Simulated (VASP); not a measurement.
# Si2N (Imm2) in VASP: single point with PBE

Aim: the single point of Si2N with PBE.

Program: VASP 6.6.1. These are calculated values, not measurements. Logs are shortened: lines on timing, memory, paths and dates and some standing lists are left out, and cuts for length are marked.

## (1) The cell of the first run

It takes space group Imm2 (No. 44, orthorhombic). The conventional cell has a = 2.829 Å, b = 4.004 Å, c = 8.159 Å, α = 90.00°, β = 90.00°, γ = 90.00°. Within 2.4 Å of Si (site symmetry mm2) lie 1 N at 1.76 Å and 2 Si at 2.38 Å. Within 2.4 Å of Si (site symmetry mm2) lie 2 N at 1.75 Å and 2 Si at 2.38 Å. Within 2.3 Å of N (site symmetry mm2) lie 3 Si at 1.75 to 1.76 Å.

## (2) Single point, PBE

File INCAR:

```
SYSTEM = Si2N
  PREC = Accurate
  ENCUT = 520
  EDIFF = 1E-7
  ISMEAR = 0
  SIGMA = 0.1
  LREAL = .False.
  LASPH = .True.
  NELM = 80
  ALGO = Normal
  ISIF = 2
  LWAVE = .False.
  LCHARG = .False.
  GGA = PE
  NBANDS = 14
```

File KPOINTS:

```
Automatic mesh
0
Gamma
  20 20 20
  0 0 0
```

File POSCAR:

```
Si2N
1.0
   -1.4143484227      2.0017700223      4.0796744628
    1.4143484227     -2.0017700223      4.0796744628
    1.4143484227      2.0017700223     -4.0796744628
Si N
2 1
Direct
    0.8972824322      0.8972824322      0.0000000000
    0.2398420225      0.7398420225      0.5000000000
    0.1131144490      0.1131144490      0.0000000000
```

Potentials or basis: VASP PAW PBE potentials, release 64 (Si, N).

Run with:

```bash
$ cat potpaw_PBE.64/Si/POTCAR potpaw_PBE.64/N/POTCAR > POTCAR
$ mpirun -np 1 vasp_std > vasp.out
```

OUTCAR:

```text
SYSTEM = Si2N
   PREC = Accurate
   ENCUT = 520
   EDIFF = 1E-7
   ISMEAR = 0
   LREAL = .False.
   LASPH = .True.
   NELM = 80
   ISIF = 2
   GGA = PE

 ion  position               nearest neighbor table
   1  0.897  0.897  0.000-   3 1.76   2 2.38   2 2.38   2 3.13   2 3.13
   2  0.240  0.740  0.500-   3 1.75   3 1.75   1 2.38   1 2.38   1 3.13   1 3.13
   3  0.113  0.113  0.000-   2 1.75   2 1.75   1 1.76

  LATTYP: Found a body centered orthorhombic cell.
 ALAT       =     2.8286968454
 B/A-ratio  =     1.4153301903
 C/A-ratio  =     2.8844904108

  Lattice vectors:

 A1 = (  -1.4143484227,   2.0017700223,   4.0796744628)
 A2 = (   1.4143484227,  -2.0017700223,   4.0796744628)
 A3 = (   1.4143484227,   2.0017700223,  -4.0796744628)

Analysis of symmetry for initial positions (statically):
=====================================================================
 Subroutine PRICEL returns:
 Original cell was already a primitive cell.

 Routine SETGRP: Setting up the symmetry group for a
 body centered orthorhombic supercell.

 Subroutine GETGRP returns: Found  4 space group operations
 (whereof  4 operations were pure point group operations)
 out of a pool of  8 trial point group operations.

The static configuration has the point symmetry C_2v.

Analysis of symmetry for dynamics (positions and initial velocities):
=====================================================================
 Subroutine PRICEL returns:
 Original cell was already a primitive cell.

 Routine SETGRP: Setting up the symmetry group for a
 body centered orthorhombic supercell.

 Subroutine GETGRP returns: Found  4 space group operations
 (whereof  4 operations were pure point group operations)
 out of a pool of  8 trial point group operations.

The dynamic configuration has the point symmetry C_2v.

 Subroutine INISYM returns: Found  4 space group operations
 (whereof  4 operations are pure point group operations),
 and found     1 'primitive' translations

----------------------------------------------------------------------------------------

                                     Primitive cell

  volume of cell :      46.2015

  direct lattice vectors                    reciprocal lattice vectors
    -1.414348423  2.001770022  4.079674463     0.000000000  0.249778943  0.122558798
     1.414348423 -2.001770022  4.079674463     0.353519679  0.000000000  0.122558798
     1.414348423  2.001770022 -4.079674463     0.353519679  0.249778943  0.000000000

  length of vectors
     4.759328567  4.759328567  4.759328567     0.278226849  0.374161492  0.432857579

  position of ions in fractional coordinates (direct lattice)
     0.897282432  0.897282432  0.000000000
     0.239842022  0.739842022  0.500000000
     0.113114449  0.113114449  0.000000000

  ion indices of the primitive-cell ions
   primitive index   ion index
                 1           1
                 2           2
                 3           3

----------------------------------------------------------------------------------------

 KPOINTS: Automatic mesh

Automatic generation of k-mesh.
 Grid dimensions read from file:
 generate k-points for:   20   20   20

 Generating k-lattice:

  Cartesian coordinates                     Fractional coordinates (reciprocal lattice)
     0.000000000  0.012488947  0.006127940     0.050000000  0.000000000 -0.000000000
     0.017675984  0.000000000  0.006127940     0.000000000  0.050000000 -0.000000000
     0.017675984  0.012488947  0.000000000     0.000000000 -0.000000000  0.050000000

  Length of vectors
     0.013911342  0.018708075  0.021642879

  Shift w.r.t. Gamma in fractional coordinates (k-lattice)
     0.000000000  0.000000000  0.000000000

 Subroutine IBZKPT returns following result:
 ===========================================

 Found   1166 irreducible k-points:

 Following reciprocal coordinates:
            Coordinates               Weight
  0.000000  0.000000  0.000000      1.000000
  0.050000 -0.000000  0.000000      4.000000
  0.100000 -0.000000  0.000000      4.000000
  0.150000 -0.000000  0.000000      4.000000
  0.200000 -0.000000  0.000000      4.000000
  0.250000 -0.000000  0.000000      4.000000
[... 16 lines left out ...]
 -0.450000  0.050000  0.000000      8.000000
 -0.400000  0.050000  0.000000      8.000000
 [... further k-points ...]
   k-points           NKPTS =   1166   k-points in BZ     NKDIM =   1166   number of bands    NBANDS=     14
   number of dos      NEDOS =    301   number of ions     NIONS =      3
   total plane-waves  NPLWV =  46656
   dimension x,y,z NGX =    36 NGY =   36 NGZ =   36
   dimension x,y,z NGXF=    72 NGYF=   72 NGZF=   72
   ions per type =               2   1
   NGX,Y,Z   is equivalent  to a cutoff of  12.57, 12.57, 12.57 a.u.
   NGXF,Y,Z  is equivalent  to a cutoff of  25.15, 25.15, 25.15 a.u.
 SYSTEM =  Si2N
   PREC   = accura    normal or accurate (medium, high low for compatibility)
   ISTART =      0    job   : 0-new  1-cont  2-samecut
   ICHARG =      2    charge: 1-file 2-atom 10-const
   ISPIN  =      1    spin polarized calculation?
   LNONCOLLINEAR =      F non collinear calculations
   LSORBIT =      F    spin-orbit coupling
   LASPH  =      T    aspherical Exc in radial PAW
   ENCUT  =  520.0 eV  38.22 Ry    6.18 a.u.   8.85  8.85  8.85*2*pi/ulx,y,z
   NELM   =     80;   NELMIN=  2; NELMDL= -5     # of ELM steps
   EDIFF  = 0.1E-06   stopping-criterion for ELM
   LREAL  =      F    real-space projection
   EDIFFG = 0.1E-05   stopping-criterion for IOM
   NSW    =      0    number of steps for IOM
   IBRION =     -1    ionic relax: 0-MD 1-quasi-New 2-CG
   NFREE  =      0    steps in history (QN), initial steepest desc. (CG)
   ISIF   =      2    stress and relaxation
   ISYM   =      2    0-nonsym 1-usesym 2-fastsym
   POTIM  = 0.5000    time-step for ionic-motion
   TEBEG  =    0.0;   TEEND  =   0.0 temperature during run
   PSTRESS=    0.0 pullay stress
   NELECT =      13.0000    total number of electrons
   NUPDOWN=      -1.0000    fix difference up-down
   EMIN   =  10.00;   EMAX   =-10.00  energy-range for DOS
   EFERMI =   0.00;   METHOD = LEGACY
   ISMEAR =     0;   SIGMA  =   0.10  broadening in eV -4-tet -1-fermi 0-gaus
   EFERMI_NEDOS =   21; number of points for ismear=-14 and -15
   IALGO  =     38    algorithm
   IMIX   =      4    mixing-type and parameters
     AMIX     =   0.40;   BMIX     =  1.00
     AMIX_MAG =   1.60;   BMIX_MAG =  1.00
  volume/ion in A,a.u.               =      15.40       103.93
  Fermi-wavevector in a.u.,A,eV,Ry     =   1.072763  2.027229 15.657872  1.150821
  Thomas-Fermi vector in A             =   2.208543
   LORBIT       =      0    0 simple, 1 ext, 2 COOP (PROOUT), +10 PAW based schemes
   GGA     = PE    functional components
   LHFCALC =     F    Hartree Fock is set to
   AEXX    =    0.0000 exact exchange contribution
   IVDW    =     0    specifies the selected vdW correction
   LEPSILON=     F    determine dielectric tensor
   LRPA    =     F    only Hartree local field effects (RPA)
 non-spin polarized calculation
 Gauss-broadening in eV      SIGMA  =   0.10
  energy-cutoff  :      520.00
  volume of cell :       46.20
 maximum number of plane-waves:      1273
   NGX = 17   NGY = 17   NGZ = 17

 number of electron      13.0000000 magnetization

 Free energy of the ion-electron system (eV)
  ---------------------------------------------------
  ext. energy  EPLUGINS =         0.00000000
  ---------------------------------------------------
  free energy    TOTEN  =       -20.03237635 eV

  energy without entropy =      -20.03058918  energy(sigma->0) =      -20.03148277

 E-fermi :   6.3808     XC(G=0):  -9.6639

 val. band max:        6.3666694328   @ k =  -0.1000   0.1500   0.0500
 cond. band min:       6.3825373912   @ k =   0.5000   0.5000   0.4500
 fundamental gap:      0.0158679584
 Fermi energy:         6.3807513167

 k-point     1 :       0.0000    0.0000    0.0000
  band No.  band energies     occupation
      1     -11.4307      2.00000
      2      -2.6400      2.00000
      3      -2.3120      2.00000
      4       1.7790      2.00000
      5       2.0913      2.00000
      6       3.8451      2.00000
      7       6.7835      0.00000
      8       9.2327      0.00000
      9      11.1533      0.00000
     10      11.5652      0.00000
     11      13.1479      0.00000
     12      14.4237      0.00000
     13      16.6596      0.00000
     14      19.0448      0.00000

 k-point     2 :       0.0500   -0.0000    0.0000
  band No.  band energies     occupation
      1     -11.4248      2.00000
      2      -2.7702      2.00000
      3      -2.1827      2.00000
      4       1.7542      2.00000
      5       2.0912      2.00000
      6       3.7542      2.00000
      7       6.9411      0.00000
      8       9.2438      0.00000
      9      11.1887      0.00000
     10      11.5871      0.00000
     11      13.0754      0.00000
     12      14.4925      0.00000
     13      16.6296      0.00000
     14      18.6408      0.00000

 k-point     3 :       0.1000   -0.0000    0.0000
  band No.  band energies     occupation
      1     -11.4079      2.00000
      2      -2.9841      2.00000
      3      -1.9734      2.00000
      4       1.6757      2.00000
      5       2.0909      2.00000
      6       3.5505      2.00000
      7       7.3492      0.00000
      8       9.2708      0.00000
      9      11.2934      0.00000
     10      11.6521      0.00000
     11      12.8948      0.00000
     12      14.6578      0.00000
     13      16.5719      0.00000
     14      18.1145      0.00000
[... 324 lines left out ...]
 k-point    23 :      -0.4500    0.0500    0.0000
  band No.  band energies     occupation
      1     -11.1631      2.00000
      2      -3.9047      2.00000
      3      -1.3045      2.00000
      4       0.4834      2.00000
      5       1.9426      2.00000
      6       3.6154      2.00000
      7       8.5117      0.00000
      8      10.6268      0.00000
      9      11.9703      0.00000
     10      12.6588      0.00000
     11      14.0921      0.00000
     12      14.7908      0.00000
     13      15.6151      0.00000
     14      16.6604      0.00000

 k-point    24 :      -0.4000    0.0500    0.0000
  band No.  band energies     occupation
      1     -11.1847      2.00000
      2      -3.8130      2.00000
      3      -1.3708      2.00000
      4       0.6142      2.00000
      5       1.9448      2.00000
      6       3.4580      2.00000
      7       8.6685      0.00000
      8      10.5924      0.00000
      9      11.8026      0.00000
     10      12.5441      0.00000
     11      13.5305      0.00000
     12      14.9791      0.00000
     13      15.6768      0.00000
     14      17.2312      0.00000

 [... further k-points ...]
[... 5 lines left out ...]
  --------------------------------------------------------------------------------------
  -------------------------------------------------------------------------------------
  Total       -0.0256415     -0.0501993     -0.0682214      0.0000000      0.0000000      0.0000000
  in kB       -0.8891965     -1.7408148     -2.3657859      0.0000000      0.0000000      0.0000000
  external PRESSURE =      -1.6652657 kB  Pullay stress =       0.0000000 kB

 VOLUME and BASIS-vectors are now :
 -----------------------------------------------------------------------------
  energy-cutoff  :      520.00
  volume of cell :       46.20
      direct lattice vectors                 reciprocal lattice vectors
    -1.414348423  2.001770022  4.079674463     0.000000000  0.249778943  0.122558798
     1.414348423 -2.001770022  4.079674463     0.353519679  0.000000000  0.122558798
     1.414348423  2.001770022 -4.079674463     0.353519679  0.249778943  0.000000000

 POSITION                                       TOTAL-FORCE (eV/Angst)
 -----------------------------------------------------------------------------------
      0.00000      0.00000      7.32124         0.000000     -0.000000      0.013220
      1.41435      0.00000      1.95695        -0.000000      0.000000     -0.014243
      0.00000      0.00000      0.92294        -0.000000     -0.000000      0.001023
 -----------------------------------------------------------------------------------
    total drift:                               -0.000000     -0.000000      0.000487

  FREE ENERGIE OF THE ION-ELECTRON SYSTEM (eV)
  ---------------------------------------------------
  free  energy   TOTEN  =       -20.0323763540 eV

  energy  without entropy=      -20.0305891763  energy(sigma->0) =      -20.03148277
```

Wall time 27 min (1 thread of Intel Xeon 8259CL, shared host); peak memory 0.73 GiB.

Results:

```yaml
Free_energy: -20.0324 eV
Pressure: -0.2 GPa
Largest_force: 0.014 eV/Å
Band_gap_on_the_k_mesh: zero (an odd number of electrons rules out a gap without spin polarisation)
```

Forces in eV/Å, atoms in the order of the input:
```
Si   0.000  0.000  0.013
Si   0.000  0.000 -0.014
N    0.000  0.000  0.001
```

Caveat: an odd number of electrons without spin polarisation forces a metal; a magnetic or distorted state may lie lower.
